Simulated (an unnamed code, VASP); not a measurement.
**Two plane-wave programs on W**

Contents of INCAR:

```
SYSTEM = W
ALGO     = Normal         ! electronic algorithm
EDIFF    = 1E-6           ! SCF threshold, eV
ENCUT    = 520            ! plane-wave cutoff, eV
GGA      = CA             ! functional
ISIF     = 2              ! what is computed and relaxed
ISMEAR   = -1             ! smearing method
LASPH    = .TRUE.         ! aspherical terms in the spheres
LCHARG   = .FALSE.        ! write CHGCAR
LREAL    = .FALSE.        ! projectors in reciprocal space
LWAVE    = .FALSE.        ! write WAVECAR
NBANDS   = 13             ! bands
NELM     = 60             ! most SCF steps
PREC     = Accurate       ! precision mode
SIGMA    = 0.1            ! smearing width, eV
```

File KPOINTS:

```
k-points
0
G
  23 23 23
  0 0 0
```

Contents of POSCAR:

```
W
1.0
   -1.5676867250      1.5676867250      1.5676867250
    1.5676867250     -1.5676867250      1.5676867250
    1.5676867250      1.5676867250     -1.5676867250
W
1
Direct
    0.0000000000      0.0000000000      0.0000000000
```

Input for the unnamed code:

```yaml
crystal:
  lattice:
    - [-1.567686725, 1.567686725, 1.567686725]
    - [1.567686725, -1.567686725, 1.567686725]
    - [1.567686725, 1.567686725, -1.567686725]
  atoms:
    - { symbol: W, position: [0.0, 0.0, 0.0] }
hamiltonian:
  xc: lda
  pseudopotentials:
    kind: paw
    paw:
      W: "pseudopotentials/W.paw"
basis:
  ecutwfc: 420
  fft_grid_basis: typed
kpoints:
  mp_grid: { grid: [23, 23, 23], shift: [0, 0, 0] }
magnetization:
  spin_polarized: false
scf:
  occupations: { method: fermi_dirac, width: 0.1 }
  lower_state_search: "off"
output:
  stress: true
  write_density: true
  write_potential: true
  elf: true
  volumetric_format: npy
```

Alike in both runs: task single point; functional LDA; k mesh 23 × 23 × 23; occupations fermi-dirac, width 0.1 eV; no spin polarisation.

|  | VASP | unnamed code |
| --- | --- | --- |
| version | VASP 6.6.1 | unnamed code |
| potentials or method | VASP PAW LDA potentials, release 64 (W_sv), cutoff 520 eV | plane waves (420 eV) with PAW, scalar-relativistic |
| valence electrons in the cell | 14 | 14 |

```csv
,VASP,unnamed code,unnamed code less VASP
pressure (GPa),1.9,-0.1,-1.96
```

LDA's correlation is that of Perdew and Zunger in VASP and of Perdew and Wang (1992) in the unnamed code.

Spin-orbit coupling is off throughout.

Run times:

- unnamed code: 1.9 s of wall time on 2 threads of an Arm Neoverse V2, started by `dft run input.yaml --threads 2 --pin off --max-ram 5120MiB --backend cpu --events-out ev --progress --plain --runs-dir out`.

Each run was timed once on a host shared with other jobs, which can slow it. A run may also have computed things that aren't shown. The unnamed code was a development build.
